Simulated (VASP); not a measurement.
# Al (Fd-3m) in VASP: further runs

Runs on Al. Level: PBE. Tasks: electric field gradients.

Program: VASP 6.6.1. These are calculated values, not measurements. Logs are shortened: lines on timing, memory, paths and dates and some standing lists are left out, and cuts for length are marked.

### Step 1. The cell of the first run

Symmetry: Fd-3m, No. 227, cubic system. Conventional cell: a = 5.965 Å, b = 5.965 Å, c = 5.965 Å, α = 90.00°, β = 90.00°, γ = 90.00°. Within 3.4 Å of Al (site symmetry -43m) lie 4 Al at 2.58 Å.

### Step 2. Electric field gradients, PBE (volume scaled by 0.96)

Input file INCAR:

```
SYSTEM = Al
PREC = Accurate
ENCUT = 520
EDIFF = 1E-8
ISMEAR = -1
SIGMA = 0.08
LREAL = .FALSE.
LASPH = .TRUE.
NELM = 60
ALGO = Normal
ISIF = 2
LWAVE = .FALSE.
LCHARG = .FALSE.
GGA = PE
LEFG = .TRUE.
NBANDS = 10
```

Input file KPOINTS:

```
regular mesh
0
G
  9 9 9
  0 0 0
```

Input file POSCAR:

```
Al
1.0
    0.0000000000      2.9824868695      2.9824868695
    2.9824868695      0.0000000000      2.9824868695
    2.9824868695      2.9824868695      0.0000000000
Al
2
Direct
    0.0000000000      0.0000000000      0.0000000000
    0.2500000000      0.2500000000      0.2500000000
```

Potentials or basis: VASP PAW PBE potentials, release 64 (Al).

On the command line:

```bash
$ cat potpaw_PBE.64/Al/POTCAR > POTCAR
$ mpirun -np 1 vasp_std > vasp.out
```

OUTCAR:

```text
SYSTEM = Al
   PREC = Accurate
   ENCUT = 520
   EDIFF = 1E-8
   ISMEAR = -1
   LREAL = .FALSE.
   LASPH = .TRUE.
   NELM = 60
   ISIF = 2
   GGA = PE

 ion  position               nearest neighbor table
   1  0.000  0.000  0.000-   2 2.58   2 2.58   2 2.58   2 2.58
   2  0.250  0.250  0.250-   1 2.58   1 2.58   1 2.58   1 2.58

  LATTYP: Found a face centered cubic cell.
 ALAT       =     5.9649737390

  Lattice vectors:

 A1 = (   0.0000000000,   2.9824868695,   2.9824868695)
 A2 = (   2.9824868695,   0.0000000000,   2.9824868695)
 A3 = (   2.9824868695,   2.9824868695,   0.0000000000)

Analysis of symmetry for initial positions (statically):
=====================================================================
 Subroutine PRICEL returns:
 Original cell was already a primitive cell.

 Routine SETGRP: Setting up the symmetry group for a
 face centered cubic supercell.

 Subroutine GETGRP returns: Found 48 space group operations
 (whereof 24 operations were pure point group operations)
 out of a pool of 48 trial point group operations.

The static configuration has the point symmetry T_d .
 The point group associated with its full space group is O_h .

Analysis of symmetry for dynamics (positions and initial velocities):
=====================================================================
 Subroutine PRICEL returns:
 Original cell was already a primitive cell.

 Routine SETGRP: Setting up the symmetry group for a
 face centered cubic supercell.

 Subroutine GETGRP returns: Found 48 space group operations
 (whereof 24 operations were pure point group operations)
 out of a pool of 48 trial point group operations.

The dynamic configuration has the point symmetry T_d .
 The point group associated with its full space group is O_h .

 Subroutine INISYM returns: Found 48 space group operations
 (whereof 24 operations are pure point group operations),
 and found     1 'primitive' translations

----------------------------------------------------------------------------------------

                                     Primitive cell

  volume of cell :      53.0598

  direct lattice vectors                    reciprocal lattice vectors
     0.000000000  2.982486870  2.982486870    -0.167645332  0.167645332  0.167645332
     2.982486870  0.000000000  2.982486870     0.167645332 -0.167645332  0.167645332
[... 126 lines left out ...]
  ext. energy  EPLUGINS =         0.00000000
  ---------------------------------------------------
  free energy    TOTEN  =        -6.00614296 eV

  energy without entropy =       -5.97514198  energy(sigma->0) =       -5.99064247

 E-fermi :   3.0546     XC(G=0):  -8.2691

 val. band max:        3.0149981284   @ k =   0.3333   0.3333   0.0000
 cond. band min:       3.1028633618   @ k =   0.3333   0.2222   0.0000
 fundamental gap:      0.0878652335
 Fermi energy:         3.0545764721

 k-point     1 :       0.0000    0.0000    0.0000
  band No.  band energies     occupation
      1      -4.9795      2.00000
      2       5.2198      0.00000
      3       5.2198      0.00000
      4       5.2198      0.00000
      5       7.0735      0.00000
      6       7.0735      0.00000
      7       7.0735      0.00000
      8       8.6395      0.00000
      9      11.0181      0.00000
     10      11.0328      0.00000
[... 287 lines left out ...]
 k-point    24 :       0.4444    0.4444    0.0000
  band No.  band energies     occupation
      1      -2.0848      2.00000
      2      -0.5786      2.00000
      3       2.6799      1.98169
      4       2.6799      1.98169
      5       5.0784      0.00000
      6       5.3510      0.00000
      7      13.0072      0.00000
      8      13.0072      0.00000
      9      14.2205      0.00000
     10      14.8745      0.00000

 [... further k-points ...]
[... 5 lines left out ...]
  --------------------------------------------------------------------------------------
  -------------------------------------------------------------------------------------
  Total        0.5406679      0.5406679      0.5406679      0.0000000      0.0000000     -0.0000000
  in kB       16.3258402     16.3258402     16.3258402      0.0000000      0.0000000     -0.0000000
  external PRESSURE =      16.3258402 kB  Pullay stress =       0.0000000 kB

 VOLUME and BASIS-vectors are now :
 -----------------------------------------------------------------------------
  energy-cutoff  :      520.00
  volume of cell :       53.06
      direct lattice vectors                 reciprocal lattice vectors
     0.000000000  2.982486870  2.982486870    -0.167645332  0.167645332  0.167645332
     2.982486870  0.000000000  2.982486870     0.167645332 -0.167645332  0.167645332
     2.982486870  2.982486870  0.000000000     0.167645332  0.167645332 -0.167645332

 POSITION                                       TOTAL-FORCE (eV/Angst)
 -----------------------------------------------------------------------------------
      0.00000      0.00000      0.00000        -0.000000     -0.000000     -0.000000
      1.49124      1.49124      1.49124         0.000000      0.000000      0.000000
 -----------------------------------------------------------------------------------
    total drift:                               -0.000000     -0.000000      0.000000

  FREE ENERGIE OF THE ION-ELECTRON SYSTEM (eV)
  ---------------------------------------------------
  free  energy   TOTEN  =        -6.0061429637 eV

  energy  without entropy=       -5.9751419845  energy(sigma->0) =       -5.99064247

 Electric field gradients (V/A^2)
---------------------------------------------------------------------
 ion       V_xx      V_yy      V_zz      V_xy      V_xz      V_yz
---------------------------------------------------------------------
   1       0.000    -0.000     0.000     0.000     0.000     0.000
   2       0.000    -0.000     0.000     0.000     0.000     0.000
---------------------------------------------------------------------

 Electric field gradients after diagonalization (V/A^2)
 (convention: |V_zz| > |V_xx| > |V_yy|)
----------------------------------------------------------------------
 ion       V_xx      V_yy      V_zz     asymmetry (V_yy - V_xx)/ V_zz
----------------------------------------------------------------------
   1      -0.000    -0.000     0.000       0.000
   2      -0.000    -0.000     0.000       0.000
----------------------------------------------------------------------

           NMR quadrupolar parameters

 Cq : quadrupolar parameter    Cq=e*Q*V_zz/h
 eta: asymmetry parameters     (V_yy - V_xx)/ V_zz
 Q  : nuclear electric quadrupole moment in mb (millibarn)
----------------------------------------------------------------------
 ion       Cq(MHz)       eta       Q (mb)
----------------------------------------------------------------------
   1       0.000       0.000       1.000
   2       0.000       0.000       1.000
----------------------------------------------------------------------
```

OSZICAR:

```text
N       E                     dE             d eps       ncg     rms          rms(c)
DAV:   1     0.688370103928E+00    0.68837E+00   -0.18828E+03   700   0.413E+02
DAV:   2    -0.584157657433E+01   -0.65299E+01   -0.64206E+01   932   0.485E+01
DAV:   3    -0.599749651981E+01   -0.15592E+00   -0.15413E+00   896   0.630E+00
DAV:   4    -0.599936431222E+01   -0.18678E-02   -0.18673E-02   850   0.803E-01
DAV:   5    -0.599940384012E+01   -0.39528E-04   -0.39528E-04   852   0.106E-01    0.159E+00
DAV:   6    -0.600372673917E+01   -0.43229E-02   -0.25046E-03   812   0.258E-01    0.992E-01
DAV:   7    -0.600606388994E+01   -0.23372E-02   -0.67854E-03   812   0.434E-01    0.841E-02
DAV:   8    -0.600611201575E+01   -0.48126E-04   -0.22879E-04   796   0.694E-02    0.638E-02
DAV:   9    -0.600614189401E+01   -0.29878E-04   -0.37192E-05   778   0.313E-02    0.859E-03
DAV:  10    -0.600614256767E+01   -0.67366E-06   -0.91007E-07   898   0.528E-03    0.164E-03
DAV:  11    -0.600614299046E+01   -0.42279E-06   -0.39397E-07   750   0.317E-03    0.180E-03
DAV:  12    -0.600614297039E+01    0.20077E-07   -0.42500E-09   702   0.340E-04    0.957E-04
DAV:  13    -0.600614296371E+01    0.66710E-08   -0.87936E-10   398   0.186E-04
   1 F= -.60061430E+01 E0= -.59906425E+01  d E =-.310010E-01
```

stdout:

```text
POSCAR found type information on POSCAR Al
 POSCAR found :  1 types and       2 ions
 scaLAPACK will be used
 LDA part: xc-table for (Slater+PW92), standard interpolation
 POSCAR, INCAR and KPOINTS ok, starting setup
 FFT: planning ... GRIDC
 FFT: planning ... GRID_SOFT
 FFT: planning ... GRID
 WAVECAR not read
 entering main loop
ion   1

ion   2
```

Wall time 31 s (1 thread of AMD EPYC 7R13, shared host); peak memory 0.14 GiB.

Results:

| Property | Result |
| --- | --- |
| Free energy | -6.0061 eV |
| Pressure | 1.6 GPa |
| Band gap on the k mesh | zero (band 3 reaches 5.22 eV, above the bottom of band 4 at 2.00 eV) |

Caveat: the cell differs from its parent crystal (volume scaled by 0.96); without QUAD_EFG the Cq values of the log hold for a quadrupole moment of 1 mb, not for the nuclei.

### Step 3. Electric field gradients, PBE

This run uses another cell than the first one, of 27.64 Å³/atom, 1.042 times its volume.

Input file INCAR:

```
SYSTEM = Al
  PREC = Accurate
  ENCUT = 520
  EDIFF = 1E-8
  ISMEAR = -1
  SIGMA = 0.08
  LREAL = .FALSE.
  LASPH = .TRUE.
  NELM = 80
  ALGO = Normal
  ISIF = 2
  LWAVE = .FALSE.
  LCHARG = .FALSE.
  GGA = PE
  LEFG = .TRUE.
  NBANDS = 10
```

Input file KPOINTS:

```
Automatic mesh
0
G
  9 9 9
  0 0 0
```

Input file POSCAR:

```
Al
1.0
    0.0000000000      3.0233479316      3.0233479316
    3.0233479316      0.0000000000      3.0233479316
    3.0233479316      3.0233479316      0.0000000000
Al
2
Direct
    0.0000000000      0.0000000000      0.0000000000
    0.2500000000      0.2500000000      0.2500000000
```

Potentials or basis: VASP PAW PBE potentials, release 64 (Al).

On the command line:

```bash
$ cat potpaw_PBE.64/Al/POTCAR > POTCAR
$ mpirun -np 1 vasp_std > vasp.out
```

OUTCAR:

```text
SYSTEM = Al
   PREC = Accurate
   ENCUT = 520
   EDIFF = 1E-8
   ISMEAR = -1
   LREAL = .FALSE.
   LASPH = .TRUE.
   NELM = 80
   ISIF = 2
   GGA = PE

 ion  position               nearest neighbor table
   1  0.000  0.000  0.000-   2 2.62   2 2.62   2 2.62   2 2.62
   2  0.250  0.250  0.250-   1 2.62   1 2.62   1 2.62   1 2.62

  LATTYP: Found a face centered cubic cell.
 ALAT       =     6.0466958632

  Lattice vectors:

 A1 = (   0.0000000000,   3.0233479316,   3.0233479316)
 A2 = (   3.0233479316,   0.0000000000,   3.0233479316)
[... 525 lines left out ...]
  ---------------------------------------------------
  free  energy   TOTEN  =        -6.0168751400 eV

  energy  without entropy=       -5.9840260553  energy(sigma->0) =       -6.00045060

 Electric field gradients (V/A^2)
---------------------------------------------------------------------
 ion       V_xx      V_yy      V_zz      V_xy      V_xz      V_yz
---------------------------------------------------------------------
   1      -0.000    -0.000    -0.000     0.000     0.000     0.000
   2      -0.000    -0.000    -0.000     0.000     0.000     0.000
---------------------------------------------------------------------

 Electric field gradients after diagonalization (V/A^2)
 (convention: |V_zz| > |V_xx| > |V_yy|)
----------------------------------------------------------------------
 ion       V_xx      V_yy      V_zz     asymmetry (V_yy - V_xx)/ V_zz
----------------------------------------------------------------------
   1      -0.000    -0.000     0.000       0.000
   2      -0.000    -0.000     0.000       0.000
----------------------------------------------------------------------

           NMR quadrupolar parameters

 Cq : quadrupolar parameter    Cq=e*Q*V_zz/h
 eta: asymmetry parameters     (V_yy - V_xx)/ V_zz
 Q  : nuclear electric quadrupole moment in mb (millibarn)
----------------------------------------------------------------------
 ion       Cq(MHz)       eta       Q (mb)
----------------------------------------------------------------------
   1       0.000       0.000       1.000
   2       0.000       0.000       1.000
----------------------------------------------------------------------
```

stdout:

```text
POSCAR found type information on POSCAR Al
 POSCAR found :  1 types and       2 ions
 scaLAPACK will be used
 LDA part: xc-table for (Slater+PW92), standard interpolation
 POSCAR, INCAR and KPOINTS ok, starting setup
 FFT: planning ... GRIDC
 FFT: planning ... GRID_SOFT
 FFT: planning ... GRID
 WAVECAR not read
 entering main loop
ion   1

ion   2
```

Wall time 32 s (1 thread of AMD EPYC 7R13, shared host); peak memory 0.14 GiB.

Results:

- Free energy: -6.0169 eV
- Pressure: 0.0 GPa
- Band gap on the k mesh: zero (band 3 reaches 4.88 eV, above the bottom of band 4 at 1.80 eV)

Caveat: without QUAD_EFG the Cq values of the log hold for a quadrupole moment of 1 mb, not for the nuclei.

[end of part 1 of 2]
